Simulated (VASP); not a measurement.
Ti3Cd:

```
CELL_PARAMETERS angstrom
4.15000 0.00000 0.00000
0.00000 4.15000 0.00000
0.00000 0.00000 4.15000
ATOMIC_POSITIONS crystal
Cd 0.00000 0.00000 0.00000
Ti 0.00000 0.50000 0.50000
Ti 0.50000 0.00000 0.50000
Ti 0.50000 0.50000 0.00000
```

| Property | Result |
| --- | --- |
| Program | VASP 6.6.1 |
| Task | relaxation of cell and atoms |
| Functional | LDA |
| Potentials or basis | VASP PAW LDA potentials, release 64 (Cd, Ti_sv) |
| Cutoff | 500 eV |
| k mesh | 6 × 6 × 6 |
| Occupations | fermi-dirac, width 0.1 eV |
| Spin | no spin polarisation |

At the start: pressure -8.2 GPa; volume 17.87 Å³/atom.

**Question.** How do energy, volume and symmetry change on relaxing?

**Answer.** Over 3 steps the energy falls by 36.0 meV/atom and the volume is 16.56 Å³/atom (-7.3 %); space group Pm-3m (No. 221, to 0.1 Å) before and after.

The path:
```csv
step,energy change (eV),largest force (eV/Å),pressure (GPa),volume (Å³)
1,0.0000,0.0000,-8.18,71.47
2,-0.0533,0.0000,8.15,62.44
3,-0.1439,0.0000,-0.06,66.22
```

Final structure:
```cif
data_structure
_symmetry_space_group_name_H-M 'P 1'
_symmetry_Int_Tables_number 1
_cell_length_a 4.0457
_cell_length_b 4.0457
_cell_length_c 4.0457
_cell_angle_alpha 90.000
_cell_angle_beta 90.000
_cell_angle_gamma 90.000
_cell_volume 66.22
loop_
_atom_site_label
_atom_site_type_symbol
_atom_site_fract_x
_atom_site_fract_y
_atom_site_fract_z
_atom_site_occupancy
Cd1 Cd 0.00000 0.00000 0.00000 1
Ti1 Ti 0.00000 0.50000 0.50000 1
Ti2 Ti 0.50000 0.00000 0.50000 1
Ti3 Ti 0.50000 0.50000 0.00000 1
```

The LDA cell relaxation behind this (4 atoms in its input) took 2 min on one MPI rank of Intel Xeon 8481C. The command was `mpirun -np 1 vasp_std > vasp.out`. The host was shared with other jobs, which can slow a run.
